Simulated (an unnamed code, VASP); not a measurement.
Two plane-wave programs on Te3WCl2

```xyz
6
Lattice="5.7829 0.0000 0.0000 0.0000 5.7829 0.0000 0.0000 0.0000 8.5706" Properties=species:S:1:pos:R:3 pbc="T T T"
Te    2.8914    0.0000    4.2853
Te    0.0000    2.8914    4.2853
Te    2.8914    2.8914    4.2853
W     0.0000    0.0000    4.2853
Cl    0.0000    0.0000    6.5764
Cl    0.0000    0.0000    1.9942
```

Alike in both runs: functional PBE; k mesh 8 × 8 × 6; occupations gaussian, width 0.1 eV; no spin polarisation.

The unnamed code relaxed the structure, and its values are those at the end. VASP's run is a single point on that final structure, the one shown.

|  | VASP | unnamed code |
| --- | --- | --- |
| version | VASP 6.6.1 | unnamed code |
| potentials or method | VASP PAW PBE potentials, release 64 (Te, W_sv, Cl) | scalar-relativistic, plane waves, PAW |
| plane-wave cutoff (eV) | 520 | 420 |
| valence electrons in the cell | 46 | 76 |

|  | VASP | unnamed code | unnamed code less VASP |
| --- | --- | --- | --- |
| gap on the k mesh at the Fermi level (eV) | none | none | - |
| pressure (GPa) | 0.0 | 0.0 | +0.02 |

A gap of «none» marks a metal or a gap that the smearing closes. With one functional, cell and mesh, what is left measures potentials, basis and numerics. VASP's potentials hold 46 valence electrons a cell and the unnamed code's 76, so a difference there can come from the potentials and not from the codes.

Neither program's run includes spin-orbit coupling.

How long it took:

- unnamed code: 198 s of wall time on 1 thread of an Intel Xeon 6975P-C (Granite Rapids), started by `dft run input.yaml --threads 1 --pin off --max-ram 2560MiB --backend cpu --events-out ev --progress --plain --runs-dir out`.

Each run was timed once on a shared host, so it is rough. The unnamed code's time covers its whole relaxation, of 8 steps. The unnamed code was a development build.
